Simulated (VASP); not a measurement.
A run of VASP 6.6.1:

File INCAR:

```
SYSTEM = La16HO24
PREC     = Accurate       ! precision mode
ENCUT    = 520            ! plane-wave cutoff, eV
EDIFF    = 1E-6           ! SCF threshold, eV
ISMEAR   = -1             ! smearing method
SIGMA    = 0.01           ! smearing width, eV
LREAL    = Auto         
LASPH    = .True.         ! aspherical terms in the spheres
NELM     = 60             ! most SCF steps
ALGO     = Normal         ! electronic algorithm
ISIF     = 2              ! what is computed and relaxed
LWAVE    = .False.        ! write WAVECAR
LCHARG   = .False.        ! write CHGCAR
GGA      = PE             ! functional
NBANDS   = 186            ! bands
NELECT   = 322.0
```

The input KPOINTS:

```
Automatic mesh
0
Gamma
  1 1 1
  0 0 0
```

Contents of POSCAR:

```
La16HO24
1.0
    7.8811453700     -0.0000000600      0.0000000000
   -3.9405726400      6.8252721300      0.0000000000
    0.0000000000      0.0000000000     12.3757188400
La O H
16 24 1
Direct
    0.3189140712      0.1697971886      0.3759987650
    0.1438892663      0.3231604494      0.1297636946
    0.3341299287      0.1659186621      0.8743968847
    0.1671169816      0.3371962269      0.6252035215
    0.3302617156      0.6629898316      0.3776354376
    0.1628372304      0.8419948539      0.1300248511
    0.3290778153      0.6680851595      0.8802036585
    0.1657954617      0.8318179703      0.6235843832
    0.8207642356      0.1524126847      0.3752924626
    0.6545049311      0.3236865867      0.1194147200
    0.8313822161      0.1695091460      0.8744797890
    0.6639733030      0.3337647198      0.6198306619
    0.8473825019      0.6711670925      0.3728210910
    0.6728492791      0.8280918230      0.1262633727
    0.8295703339      0.6669008888      0.8742822247
    0.6583485969      0.8324503304      0.6243324610
    0.3361904213      0.1805492875      0.1761416067
    0.1526670893      0.3355176124      0.3200568833
   -0.0159699242     -0.0135163843     -0.0022016499
    0.3306645618      0.1657793269      0.6774187511
    0.1713841544      0.3332179241      0.8241066343
   -0.0029165228      0.0049067640      0.4975007981
    0.3323630174      0.6635081992      0.1707605051
    0.1869806296      0.8444035493      0.3270446794
   -0.0060159069      0.4861952661     -0.0122939929
    0.3255567062      0.6656618129      0.6857671146
    0.1678668080      0.8377951679      0.8215231884
    0.0060344859      0.5119491112      0.5026567814
    0.8132003583      0.1603615252      0.1826146852
    0.6508166201      0.3235282047      0.3432156188
    0.5061092935      0.0071938568     -0.0038468068
    0.8325546758      0.1711643181      0.6786144796
    0.6607071615      0.3322959138      0.8151466699
    0.5004971855     -0.0148861420      0.5084777766
    0.8674599231      0.6093776150      0.1920183410
    0.6523908161      0.8130386501      0.3216446698
    0.5340576638      0.5180244780      0.0003964214
    0.8313062335      0.6666080067      0.6759393218
    0.6619555584      0.8331322080      0.8178207772
    0.4746234158      0.4985326539      0.5073864461
   -0.0348144346     -0.0595869285      0.2212679550
```

Potentials or basis: VASP PAW PBE potentials, release 64 (La, O, H).

Launch:

```sh
$ cat potpaw_PBE.64/La/POTCAR potpaw_PBE.64/O/POTCAR potpaw_PBE.64/H/POTCAR > POTCAR
$ mpirun -np 1 vasp_gam > vasp.out
```

Hardware: 1 thread of Intel(R) Xeon(R) Platinum 8259CL CPU @ 2.50GHz (Skylake/Cascade Lake) (shared host).

Problem. Estimate the wall time of this run.

Solution. It took 13 min on 1 thread of Intel(R) Xeon(R) Platinum 8259CL CPU @ 2.50GHz (Skylake/Cascade Lake), with other jobs on the host, peak memory 0.73 GiB. Counts: scf iterations 21, k points 1.
